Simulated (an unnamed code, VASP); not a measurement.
# Two plane-wave programs on CoCl2O2

INCAR

```
ALGO = Normal
EDIFF = 1E-6
ENCUT = 520
GGA = PE
ISIF = 2
ISMEAR = -1
ISPIN = 2
LASPH = T
LCHARG = F
LMAXMIX = 4
LORBIT = 11
LREAL = F
LWAVE = F
MAGMOM = 0 0 0 0 0
NBANDS = 30
NELM = 150
NUPDOWN = 0.0
PREC = Accurate
SIGMA = 0.05
```

File KPOINTS:

```
k-points
0
Gamma
  4 4 7
```

File POSCAR:

```
CoCl2O2
1.0
    3.5808710000     -3.9269530000      0.0000000000
    3.5808710000      3.9269530000      0.0000000000
   -0.4203970000      0.0000000000      3.4576140000
Co Cl O
1 2 2
Direct
    0.0000000000      0.0000000000      0.0000000000
    0.7655230000      0.7655230000      0.4279410000
    0.2344770000      0.2344770000      0.5720590000
    0.7918370000      0.2081630000      0.0000000000
    0.2081630000      0.7918370000      0.0000000000
```

File input.yaml:

```yaml
crystal:
  lattice:
    - [3.580871, -3.926953, 0.0]
    - [3.580871, 3.926953, 0.0]
    - [-0.420397, 0.0, 3.457614]
  atoms:
    - { symbol: Co, position: [0.0, 0.0, 0.0] }
    - { symbol: Cl, position: [0.765523, 0.765523, 0.427941] }
    - { symbol: Cl, position: [0.234477, 0.234477, 0.572059] }
    - { symbol: O, position: [0.791837, 0.208163, 0.0] }
    - { symbol: O, position: [0.208163, 0.791837, 0.0] }
hamiltonian:
  xc: pbe
  pseudopotentials: { kind: paw }
magnetization:
  spin_polarized: true
  initial_magnetization: 0.0
  spin_locking: { lock_magnetization: hard }
kpoints:
  mp_grid: { grid: [4, 4, 7] }
scf:
  occupations: { method: fermi_dirac, width: 0.05 }
  lower_state_search: "off"
output:
  forces: true
  stress: true
  eigenvalues: true
  write_density: true
  write_potential: true
  elf: true
  volumetric_format: npy
```

Alike in both runs: task single point; functional PBE; k mesh 4 × 4 × 7; occupations fermi-dirac, width 0.05 eV; collinear spin; fixed moment 0 μB.

```csv
,VASP,unnamed code
version,VASP 6.6.1,unnamed code
potentials or method,"VASP PAW PBE potentials, release 64 (Co, Cl, O)",unnamed-code PAW
plane-wave cutoff (eV),520,420
valence electrons in the cell,35,43
```

```tsv
	VASP	unnamed code	unnamed code less VASP
pressure (GPa)	-1.8	-1.8	+0.05
traceless stress, the component that is largest in VASP (GPa)	-0.33	-0.68	-0.347
rms of the force components (eV/Å)	0.228	0.243	+0.0147
```

Atom by atom the forces differ by 0.026 eV/Å (rms over components). VASP's potentials hold 35 valence electrons a cell and the unnamed code's 43, so a difference there can come from the potentials and not from the codes.

Run times:

|  | VASP | unnamed code |
| --- | --- | --- |
| wall time | not given | 5.6 s |
| run on | 1 core | 2 threads |
| processor | Intel Xeon Platinum 8259CL (Skylake/Cascade Lake) | Arm Neoverse V2 |
| launch command | `mpirun -np 1 vasp_std > vasp.out` | `dft run input.yaml --threads 2 --pin off --max-ram 5632MiB --backend cpu --events-out ev --progress --plain --runs-dir out` |

Each time is that of a single run on a host shared with other jobs, which can slow it. A run may also have computed things that aren't shown. The unnamed code was a development build.
